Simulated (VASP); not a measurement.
A run of VASP 6.6.1 is set up as follows.

The input INCAR:

```
PREC = Accurate ; ENCUT = 520
EDIFF = 1E-6 ; ISMEAR = 0
SIGMA = 0.1 ; LREAL = F
LASPH = T ; NELM = 150
ALGO = Normal ; ISIF = 2
LWAVE = F ; LCHARG = F
ISPIN = 2 ; MAGMOM = 0.01 4.1 0.56 0.56 0.56
LORBIT = 11 ; LMAXMIX = 4
GGA = PE ; NBANDS = 33
```

KPOINTS

```
Automatic mesh
0
Gamma
  6 6 4
```

The input POSCAR:

```
NaWF3
1.0
    4.6772511634      0.0000000000      0.0000000000
   -2.3386255817      4.0506183274      0.0000000000
    0.0000000000      0.0000000000      6.0063369877
Na W F
1 1 3
Direct
    0.0000000000      0.0000000000      0.5000000000
    0.0000000000      0.0000000000      0.0000000000
    0.5000000000      0.0000000000      0.5000000000
    0.0000000000      0.5000000000      0.5000000000
    0.5000000000      0.5000000000      0.5000000000
```

Potentials or basis: VASP PAW PBE potentials, release 64 (Na_pv, W_sv, F).

Run with:

```bash
$ cat potpaw_PBE.64/Na_pv/POTCAR potpaw_PBE.64/W_sv/POTCAR potpaw_PBE.64/F/POTCAR > POTCAR
$ mpirun -np 1 vasp_std > vasp.out
```

Q: Estimate the site moments.

A: Na +0.01; W +0.92; F +0.46 μB.

Q: Estimate the pressure.

A: -0.9 GPa.

Q: Predict the net moment.

A: 2.56 μB per cell.

Stress tensor (GPa, compression positive):
```
-1.76  0.00  0.00
 0.00 -1.76  0.00
 0.00  0.00  0.80
```

Timing: the PBE single point behind this (5 atoms in its input) needed 4.6 min of wall time on one MPI rank of AMD EPYC 9R45 (Zen 5). The host was shared with other jobs.
